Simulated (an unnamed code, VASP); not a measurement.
## Two plane-wave programs on Si

Contents of INCAR:

```
ALGO = Normal
DIPOL = 0.5 0.5 0.500
EDIFF = 1E-6
ENCUT = 520
GGA = PE
IDIPOL = 3
ISIF = 2
ISMEAR = 0
LASPH = True
LCHARG = False
LDIPOL = True
LREAL = False
LWAVE = False
NBANDS = 11
NELM = 100
PREC = Accurate
SIGMA = 0.1
```

Contents of KPOINTS:

```
k-points
0
Gamma
  15 15 1
```

POSCAR

```
Si
1.0
    3.8130000000      0.0000000000      0.0000000000
   -1.9065000000      3.3021548646      0.0000000000
    0.0000000000      0.0000000000     28.0000000000
Si
2
Direct
    0.3333333333      0.6666666667      0.5178571429
    0.6666666667      0.3333333333      0.4821428571
```

Input for the unnamed code:

```yaml
crystal:
  lattice:
    - [3.813, 0.0, 0.0]
    - [-1.9065, 3.3021548646, 0.0]
    - [0.0, 0.0, 28.0]
  atoms:
    - { symbol: Si, position: [0.3333333333, 0.6666666667, 0.5178571429] }
    - { symbol: Si, position: [0.6666666667, 0.3333333333, 0.4821428571] }
  periodic: [true, true, false]
basis:
  ecutwfc: 420
kpoints:
  mp_grid: { grid: [15, 15, 1] }
hamiltonian:
  xc: pbe
  pseudopotentials: { kind: paw, paw: { folder: soft_1 } }
scf:
  occupations: { method: gaussian, width: 0.1 }
output:
  forces: true
  stress: true
  eigenvalues: true
```

Alike in both runs: task single point; functional PBE; k mesh 15 × 15 × 1; occupations gaussian, width 0.1 eV; no spin polarisation.

```csv
,VASP,unnamed code
version,VASP 6.6.1,unnamed code
potentials or method,"VASP PAW PBE potentials, release 64 (Si)","scalar-relativistic, plane waves, PAW"
plane-wave cutoff (eV),520,420
valence electrons in the cell,8,8
```

The unnamed code gave:

```
gap on the k mesh at the Fermi level (eV) : none
rms of the force components (eV/Å)        : 1.167
```

Task: What did VASP give for the same quantities?

Result: gap on the k mesh at the Fermi level (eV): none; rms of the force components (eV/Å): 1.169.

Atom by atom the forces differ by 0.003 eV/Å (rms over components). A gap of «none» marks a metal or a gap that the smearing closes. The functional is the same, so the differences come from potentials, cutoffs and numerics.

Cost of the runs:

- unnamed code: 6.6 s of wall time on 1 thread of an Arm Neoverse V1, started by `dft run input.yaml --threads 1 --pin off --max-ram 3072MiB --backend cpu --events-out ev --progress --plain --runs-dir out`.

Each time is that of a single run on a shared host, so it is rough. A time includes anything else that the run computed. The unnamed code was a development build. These times show the scale of the cost.
